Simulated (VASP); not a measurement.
Write the native input for VASP 6.6.1 that does the following.

```
Task                               : single point
Functional                         : HSE06
Potentials or basis                : VASP PAW PBE potentials, release 64 (C, O)
Cutoff                             : 520 eV
k mesh                             : 1 × 1 × 1
Occupations                        : gaussian, width 0.01 eV
Spin                               : no spin polarisation
Dipole correction                  : no
Grid for exact exchange (PRECFOCK) : Normal
Further INCAR settings             : ALGO = Normal; EDIFF = 1e-06; NBANDS = 12
Share of exact exchange            : 0.25
Screening parameter                : 0.2079 1/Å
```

CO, in a box:

```
CELL_PARAMETERS angstrom
12.00000 0.00000 0.00000
0.00000 12.50000 0.00000
0.00000 0.00000 14.00000
ATOMIC_POSITIONS crystal
C 0.50000 0.49600 0.42874
O 0.50000 0.49600 0.50983
```

One way to write it, as run:

POSCAR

```
CO
1.0
   12.0000000000      0.0000000000      0.0000000000
    0.0000000000     12.5000000000      0.0000000000
    0.0000000000      0.0000000000     14.0000000000
C O
1 1
Direct
    0.5000000000      0.4960000000      0.4287420731
    0.5000000000      0.4960000000      0.5098293555
```

INCAR.step1

```
PREC = Accurate ; ENCUT = 520
EDIFF = 1E-5 ; ISMEAR = 0
SIGMA = 0.01 ; LREAL = False
LASPH = True ; NELM = 120
ALGO = Normal ; ISIF = 2
LWAVE = True ; LCHARG = False
NBANDS = 12 ; GGA = PE
GGA_COMPAT = False ; NELMDL = -8
```

INCAR.step2

```
PREC = Accurate ; ENCUT = 520
EDIFF = 1E-6 ; ISMEAR = 0
SIGMA = 0.01 ; LREAL = False
LASPH = True ; NELM = 120
ALGO = Normal ; ISIF = 2
LWAVE = False ; LCHARG = False
GGA = PE ; LHFCALC = True
HFSCREEN = 0.2079 ; PRECFOCK = Normal
NBANDS = 12 ; ISTART = 1
GGA_COMPAT = False
```

KPOINTS

```
Automatic mesh
0
Gamma
  1 1 1
```

Potentials or basis: VASP PAW PBE potentials, release 64 (C, O).

Command:

```sh
$ cat potpaw_PBE.64/C/POTCAR potpaw_PBE.64/O/POTCAR > POTCAR
$ cp INCAR.step1 INCAR
$ mpirun -np 1 vasp_gam > vasp.out
$ cp INCAR.step2 INCAR
$ mpirun -np 1 vasp_gam > vasp.out
```

It gave:

```yaml
Largest_force: 0.470 eV/Å
Gap_between_the_frontier_levels: 9.10 eV
```

Caveat: the PAW data sets were made with another functional, which shifts forces and pressure a little.

Wall time 8.4 min on 1 thread of Intel Xeon 8481C (shared host), peak memory 1.6 GiB.
